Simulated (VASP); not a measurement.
Write the native input for VASP 6.6.1 that does the following.

```
Task                   : single point
Functional             : PBEsol
Potentials or basis    : VASP PAW PBE potentials, release 64 (Li_sv, Mg)
Cutoff                 : 520 eV
k mesh                 : 6 × 6 × 2
Occupations            : methfessel-paxton, width 0.1 eV
Spin                   : no spin polarisation
Dipole correction      : no
Further INCAR settings : ALGO = Normal; EDIFF = 1e-06; NBANDS = 12
```

The structure of LiMg3 lies in POSCAR:

```
LiMg3
1.0
    3.1461700000      0.0000000000      0.0000000000
   -1.5730900000      2.7246700000      0.0000000000
    0.0000000000      0.0000000000     10.1216000000
Li Mg
1 3
Direct
    0.5959100000      0.2683800000      0.4980000000
    0.6963500000      0.3240200000      0.0163100000
    0.0383192339      0.0347500000      0.7625200000
    0.9465300000      0.9790200000      0.2258800000
```

These files were run (other wordings do the same):

INCAR

```
SYSTEM = LiMg3
  PREC = Accurate
  ENCUT = 520
  EDIFF = 1E-6
  ISMEAR = 1
  SIGMA = 0.1
  LREAL = .FALSE.
  LASPH = .TRUE.
  NELM = 60
  ALGO = Normal
  ISIF = 2
  LWAVE = .FALSE.
  LCHARG = .TRUE.
  GGA = PS
  LELF = .TRUE.
  LVHAR = .TRUE.
  NBANDS = 12
```

KPOINTS

```
Automatic mesh
0
G
  6 6 2
  0 0 0
```

Potentials or basis: VASP PAW PBE potentials, release 64 (Li_sv, Mg).

Command:

```sh
$ cat potpaw_PBE.64/Li_sv/POTCAR potpaw_PBE.64/Mg/POTCAR > POTCAR
$ mpirun -np 1 vasp_std > vasp.out
```

Results of the run:

```yaml
Largest_force: 1.445 eV/Å
```

Caveat: the k points lie up to 0.38 Å⁻¹ apart; the PAW data sets were made with another functional, which shifts forces and pressure a little.

Run time: 96 s on 1 thread of AMD EPYC 7R13 (shared host), peak memory 0.18 GiB.
